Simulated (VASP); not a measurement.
# CoSn (P6/mmm) in VASP: notebook, part 3 of 3

VASP 6.6.1.

### Step 5. Relaxation of cell and atoms, PBE, target pressure 40 GPa, at which the enthalpy is minimised

This run uses another cell than the first one, of 14.05 Å³/atom.

File INCAR:

```
SYSTEM = CoSn
PREC = Accurate
ENCUT = 600
EDIFF = 1E-7
ISMEAR = 0
SIGMA = 0.1
LREAL = .FALSE.
LASPH = .TRUE.
NELM = 80
ALGO = Fast
ISIF = 3
LWAVE = .FALSE.
LCHARG = .FALSE.
GGA = PE
IBRION = 2
NSW = 70
EDIFFG = -0.008
PSTRESS = 400.0
```

File KPOINTS:

```
Automatic mesh
0
G
  12 12 10
  0 0 0
```

File POSCAR:

```
CoSn
1.0
    4.9585551502      0.0000000000      0.0000000000
   -2.4792775751      4.2942347261      0.0000000000
    0.0000000000      0.0000000000      3.9601238004
Co Sn
3 3
Direct
    0.0000000000      0.5000000000      0.0000000000
    0.5000000000      0.5000000000      0.0000000000
    0.5000000000      0.0000000000      0.0000000000
    0.6666666667      0.3333333333      0.5000000000
    0.3333333333      0.6666666667      0.5000000000
    0.0000000000      0.0000000000      0.0000000000
```

Potentials or basis: VASP PAW PBE potentials, release 64 (Co, Sn_d).

The run is started by

```sh
$ cat potpaw_PBE.64/Co/POTCAR potpaw_PBE.64/Sn_d/POTCAR > POTCAR
$ mpirun -np 1 vasp_std > vasp.out
```

OUTCAR:

```text
SYSTEM = CoSn
   PREC = Accurate
   ENCUT = 600
   EDIFF = 1E-7
   ISMEAR = 0
   LREAL = .FALSE.
   LASPH = .TRUE.
   NELM = 80
   ISIF = 3
   GGA = PE
   IBRION = 2
   NSW = 70
   EDIFFG = -0.008
   PSTRESS = 400.0

 ion  position               nearest neighbor table
   1  0.000  0.500  0.000-   4 2.44   5 2.44   4 2.44   5 2.44   3 2.48   6 2.48   6 2.48   3 2.48
                             2 2.48   2 2.48
   2  0.500  0.500  0.000-   4 2.44   5 2.44   4 2.44   5 2.44   3 2.48   6 2.48   3 2.48   6 2.48
                             1 2.48   1 2.48
   3  0.500  0.000  0.000-   4 2.44   5 2.44   4 2.44   5 2.44   1 2.48   2 2.48   2 2.48   1 2.48
                             6 2.48   6 2.48
   4  0.667  0.333  0.500-   3 2.44   3 2.44   1 2.44   1 2.44   2 2.44   2 2.44   5 2.86   5 2.86
                             5 2.86   6 3.48   6 3.48   6 3.48   6 3.48   6 3.48   6 3.48
   5  0.333  0.667  0.500-   3 2.44   3 2.44   1 2.44   1 2.44   2 2.44   2 2.44   4 2.86   4 2.86
                             4 2.86   6 3.48   6 3.48   6 3.48   6 3.48   6 3.48   6 3.48
   6  0.000  0.000  0.000-   1 2.48   2 2.48   1 2.48   2 2.48   3 2.48   3 2.48   5 3.48   4 3.48
                             5 3.48   4 3.48   4 3.48   4 3.48   5 3.48   5 3.48   4 3.48   5 3.48

  LATTYP: Found a hexagonal cell.
 ALAT       =     4.9585551502
 C/A-ratio  =     0.7986447020

  Lattice vectors:

 A1 = (   4.9585551502,   0.0000000000,   0.0000000000)
 A2 = (  -2.4792775751,   4.2942347261,   0.0000000000)
[... 190 lines left out ...]

  FORCE on cell =-STRESS in cart. coord.  units (eV):
  Direction    XX          YY          ZZ          XY          YZ          ZX
  --------------------------------------------------------------------------------------
  -------------------------------------------------------------------------------------
  Total       21.3484394     21.3484394     21.3758700     -0.0000000      0.0000000      0.0000000
  in kB      405.6271573    405.6271573    406.1483477     -0.0000000      0.0000000      0.0000000
  external PRESSURE =       5.8008875 kB  Pullay stress =     400.0000000 kB
[... 71 lines left out ...]
--------------------------------------- Ionic step        3  -------------------------------------------

 number of electron      68.9999986 magnetization

 Free energy of the ion-electron system (eV)
  ---------------------------------------------------
  ext. energy  EPLUGINS =         0.00000000
  ---------------------------------------------------
  free energy    TOTEN  =       -31.36492391 eV

  energy without entropy =      -31.35531492  energy(sigma->0) =      -31.36011942

 E-fermi :  12.7083     XC(G=0): -12.7715

 val. band max:       12.6940140110   @ k =   0.0833  -0.0000   0.4000
 cond. band min:      12.7114545816   @ k =   0.2500   0.0833   0.3000
 fundamental gap:      0.0174405705
 Fermi energy:        12.7083107896

 k-point     1 :       0.0000    0.0000    0.0000
  band No.  band energies     occupation
      1      -8.9197      2.00000
      2      -8.8927      2.00000
      3      -8.8927      2.00000
      4      -8.8132      2.00000
      5      -8.7871      2.00000
      6      -8.7871      2.00000
[... 1045 lines left out ...]
     40      17.0849      0.00000
     41      17.7727      0.00000

 [... further k-points ...]
[... 5 lines left out ...]
  --------------------------------------------------------------------------------------
  -------------------------------------------------------------------------------------
  Total       21.0982322     21.0982322     21.1159759      0.0000000      0.0000000     -0.0000000
  in kB      400.1140314    400.1140314    400.4505276      0.0000000      0.0000000     -0.0000000
  external PRESSURE =       0.2261968 kB  Pullay stress =     400.0000000 kB
[... 25 lines left out ...]
  energy  without entropy=      -31.3553149244  energy(sigma->0) =      -31.36011942

  enthalpy is  TOTEN    =       -10.2727046080 eV   P V=       21.0922193002

 reached required accuracy - stopping structural energy minimisation
```

CONTCAR:

```text
CoSn
   1.00000000000000
     4.9615951656263384    0.0000000000000000    0.0000000000000000
    -2.4807975828131692    4.2968674566836027   -0.0000000000000000
     0.0000000000000000    0.0000000000000000    3.9627765653281632
  Co              Sn
     3     3
Direct
     0.0000000000000000    0.5000000000000000    0.0000000000000000
     0.5000000000000000    0.5000000000000000    0.0000000000000000
     0.5000000000000000    0.0000000000000000    0.0000000000000000
     0.6666666667000030    0.3333333332999970    0.5000000000000000
     0.3333333332999970    0.6666666667000030    0.5000000000000000
     0.0000000000000000    0.0000000000000000    0.0000000000000000

  0.00000000E+00  0.00000000E+00  0.00000000E+00
  0.00000000E+00  0.00000000E+00  0.00000000E+00
  0.00000000E+00  0.00000000E+00  0.00000000E+00
  0.00000000E+00  0.00000000E+00  0.00000000E+00
  0.00000000E+00  0.00000000E+00  0.00000000E+00
  0.00000000E+00  0.00000000E+00  0.00000000E+00
```

Run time: 13 min. Hardware: 1 thread of Intel Xeon 6975P-C (Granite Rapids), shared host; peak memory 0.51 GiB.

Results:

```yaml
Free_energy: -31.3649 eV
Relaxed_volume: 14.08 Å³/atom
Relaxed_cell: a = 4.962 Å, b = 4.962 Å, c = 3.963 Å, α = 90.00°, β = 90.00°, γ = 120.00°
Space_group_after_relaxing_to_0.1_Å: P6/mmm (No. 191)
Energy_change_on_relaxing_the_run_minimises_the_enthalpy: -6.7 meV/atom
Ionic_steps: 3
Pressure_after_relaxing: 40.0 GPa
Band_gap_on_the_k_mesh: zero (an odd number of electrons rules out a gap without spin polarisation)
```

Step by step:
| step | energy change (eV) | largest force (eV/Å) | pressure (GPa) | volume (Å³) |
| --- | --- | --- | --- | --- |
| 1 | 0.0000 | 0.0000 | 40.58 | 84.32 |
| 2 | -0.1534 | 0.0000 | 38.39 | 84.95 |
| 3 | -0.0402 | 0.0000 | 40.02 | 84.48 |

Final structure:
```
Co Sn
1.0
     4.96160    0.00000    0.00000
    -2.48080    4.29687    0.00000
     0.00000    0.00000    3.96278
Co Sn
3 3
Direct
  0.00000 0.50000 0.00000
  0.50000 0.50000 0.00000
  0.50000 0.00000 0.00000
  0.66667 0.33333 0.50000
  0.33333 0.66667 0.50000
  0.00000 0.00000 0.00000
```

Levels at points of the mesh, in eV from the Fermi level:
| k point | band 31 | band 32 | band 33 | band 34 | band 35 | band 36 | band 37 | band 38 |
| --- | --- | --- | --- | --- | --- | --- | --- | --- |
| (0.00, 0.00, 0.00) | -0.55 | -0.55 | -0.51 | -0.51 | 0.69 | 1.10 | 1.77 | 1.77 |
| (0.50, 0.00, 0.00) | -0.79 | -0.55 | -0.53 | 0.91 | 1.25 | 2.14 | 2.33 | 3.61 |
| (0.00, 0.00, 0.50) | -1.15 | -0.69 | -0.63 | -0.63 | -0.49 | -0.49 | -0.30 | 0.70 |
| (0.50, 0.00, 0.50) | -1.17 | -0.85 | -0.65 | -0.57 | -0.52 | -0.06 | 0.46 | 1.63 |

Caveat: the cell is relaxed towards a set pressure, so the run minimises the enthalpy, not the energy; spin-orbit coupling is left out, which moves the levels of the heavy elements; the run has no spin polarisation.

### Step 6. Single point, PBE (biaxial strain in the a-b plane: -4.0 %)

File INCAR:

```
PREC = Accurate
ENCUT = 520
EDIFF = 1E-6
ISMEAR = 0
SIGMA = 0.1
LREAL = F
LASPH = T
NELM = 60
ALGO = Fast
ISIF = 2
LWAVE = F
LCHARG = F
GGA = PE
NBANDS = 44
```

File KPOINTS:

```
regular mesh
0
Gamma
  12 12 8
```

POSCAR, as its differences from that of step 5:

```diff
@@ -2,5 +2,5 @@
 1.0
-    4.9585551502      0.0000000000      0.0000000000
-   -2.4792775751      4.2942347261      0.0000000000
-    0.0000000000      0.0000000000      3.9601238004
+    5.0847216012      0.0000000000      0.0000000000
+   -2.5423608006      4.4034980778      0.0000000000
+    0.0000000000      0.0000000000      4.3318145807
 Co Sn
```

Potentials or basis: VASP PAW PBE potentials, release 64 (Co, Sn_d).

The run is started by

```sh
$ cat potpaw_PBE.64/Co/POTCAR potpaw_PBE.64/Sn_d/POTCAR > POTCAR
$ mpirun -np 1 vasp_std > vasp.out
```

Run time: 4.8 min. Hardware: 1 thread of Intel Xeon 6975P-C (Granite Rapids), shared host; peak memory 0.44 GiB.

Results (log left out):

| Property | Result |
| --- | --- |
| Free energy | -32.9226 eV |
| Pressure | 9.1 GPa |
| Band gap on the k mesh | zero (an odd number of electrons rules out a gap without spin polarisation) |

Stress tensor (GPa, compression positive):
```
13.96  0.00  0.00
 0.00 13.96  0.00
 0.00  0.00 -0.74
```

Levels at points of the mesh, in eV from the Fermi level:
| k point | band 31 | band 32 | band 33 | band 34 | band 35 | band 36 | band 37 | band 38 |
| --- | --- | --- | --- | --- | --- | --- | --- | --- |
| (0.00, 0.00, 0.00) | -0.38 | -0.38 | -0.26 | -0.26 | 0.73 | 0.81 | 1.48 | 1.48 |
| (0.50, 0.00, 0.00) | -0.61 | -0.34 | -0.29 | 0.82 | 0.89 | 1.62 | 1.65 | 2.21 |
| (0.00, 0.00, 0.50) | -0.96 | -0.44 | -0.33 | -0.33 | -0.32 | -0.32 | 0.09 | 0.73 |
| (0.50, 0.00, 0.50) | -0.98 | -0.76 | -0.49 | -0.36 | -0.33 | -0.02 | 0.52 | 1.55 |

Caveat: the cell differs from its parent crystal (biaxial strain in the a-b plane: -4.0 %); the cell stands under pressure; spin-orbit coupling is left out, which moves the levels of the heavy elements; the run has no spin polarisation. Spin polarisation is off, so any magnetic state and its effect on volume and gap are missing.

### Step 7. Overview

| task | cell | k mesh | cutoff (eV) | gap on the mesh (eV) | pressure (GPa) |
| --- | --- | --- | --- | --- | --- |
| single point | a = 5.269, b = 5.269, c = 4.209 Å, angles 90.0, 90.0, 120.0°, 6 atoms | 12 × 12 × 8 | 520 | none | 1.9 |
| single point | a = 4.962, b = 4.962, c = 3.964 Å, angles 90.0, 90.0, 120.0°, 6 atoms | 12 × 12 × 10 | 520 | none | 39.9 |
| single point | a = 5.325, b = 5.325, c = 4.254 Å, angles 90.0, 90.0, 120.0°, 6 atoms | 12 × 12 × 8 | 520 | none | -2.1 |
| relaxation of cell and atoms | relaxed to 40 GPa from a = 4.959, b = 4.959, c = 3.960 Å, angles 90.0, 90.0, 120.0°, 6 atoms | 12 × 12 × 10 | 600 | none | 40.0 |
| single point | a = 5.085, b = 5.085, c = 4.332 Å, angles 90.0, 90.0, 120.0°, 6 atoms | 12 × 12 × 8 | 520 | none | 9.1 |

Alike in all rows: level PBE; potentials or basis VASP PAW PBE potentials, release 64 (Co, Sn_d); no spin polarisation; smearing gaussian 0.1 eV.

Caveats: spin-orbit coupling is left out, which moves the levels of the heavy elements; the run has no spin polarisation; the cell stands under pressure (at least some runs); the cell is relaxed towards a set pressure, so the run minimises the enthalpy, not the energy (at least some runs).

Absolute energies hang on the potentials; compare differences alone.
